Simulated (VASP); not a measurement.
Set up this calculation in VASP 6.6.1, as the native input.

```
Task                   : single point
Functional             : r2SCAN
Potentials or basis    : VASP PAW PBE potentials, release 64 (Al, N)
Cutoff                 : 660 eV
k mesh                 : 9 × 9 × 6
Occupations            : gaussian, width 0.02 eV
Spin                   : no spin polarisation
Dipole correction      : no
Further INCAR settings : ALGO = Normal; EDIFF = 1e-06; NBANDS = 16
```

The system is AlN.

```
Al N
1.0
     3.13023    0.00000    0.00000
    -1.56512    2.71086    0.00000
     0.00000    0.00000    5.01796
Al N
2 2
Direct
  0.33333 0.66667 0.99773
  0.66667 0.33333 0.49773
  0.33333 0.66667 0.37927
  0.66667 0.33333 0.87927
```

These files were run (other wordings do the same):

POSCAR

```
AlN
1.0
    3.1302326511      0.0000000000      0.0000000000
   -1.5651163255      2.7108609956      0.0000000000
    0.0000000000      0.0000000000      5.0179633785
Al N
2 2
Direct
    0.3333333333      0.6666666667     -0.0022714551
    0.6666666667      0.3333333333      0.4977285449
    0.3333333333      0.6666666667      0.3792714551
    0.6666666667      0.3333333333      0.8792714551
```

INCAR.step1

```
PREC     = Accurate       # precision mode
ENCUT    = 660            # plane-wave cutoff, eV
ISMEAR   = 0              # smearing method
SIGMA    = 0.02           # smearing width, eV
LREAL    = F              # projectors in reciprocal space
LASPH    = T              # aspherical terms in the spheres
NELM     = 120            # most SCF steps
NBANDS   = 16             # bands
GGA      = PE             # functional
ALGO     = Normal         # electronic algorithm
EDIFF    = 1E-5           # SCF threshold, eV
LWAVE    = T              # write WAVECAR
LCHARG   = F              # write CHGCAR
GGA_COMPAT= F
```

INCAR.step2

```
PREC     = Accurate       # precision mode
ENCUT    = 660            # plane-wave cutoff, eV
EDIFF    = 1E-6           # SCF threshold, eV
ISMEAR   = 0              # smearing method
SIGMA    = 0.02           # smearing width, eV
LREAL    = F              # projectors in reciprocal space
LASPH    = T              # aspherical terms in the spheres
NELM     = 120            # most SCF steps
ALGO     = Normal         # electronic algorithm
ISIF     = 2              # what is computed and relaxed
LWAVE    = F              # write WAVECAR
LCHARG   = F              # write CHGCAR
METAGGA  = R2SCAN         # meta-GGA
LMIXTAU  = T            
NBANDS   = 16             # bands
ISTART   = 1            
GGA_COMPAT= F
```

KPOINTS

```
Automatic mesh
0
Gamma
  9 9 6
```

Potentials or basis: VASP PAW PBE potentials, release 64 (Al, N).

Command:

```bash
$ cat potpaw_PBE.64/Al/POTCAR potpaw_PBE.64/N/POTCAR > POTCAR
$ cp INCAR.step1 INCAR
$ mpirun -np 1 vasp_std > vasp.out
$ cp INCAR.step2 INCAR
$ mpirun -np 1 vasp_std > vasp.out
```

It gave:

| Item | Value |
| --- | --- |
| Pressure | -5.0 GPa |
| Largest force | 0.012 eV/Å |
| Band gap on the k mesh | 4.71 eV |

Caveat: the cell stands under tension; the PAW data sets were made with another functional, which shifts forces and pressure a little.

Wall time 3.3 min on 1 thread of AMD EPYC (Zen 4) (shared host), peak memory 0.17 GiB.
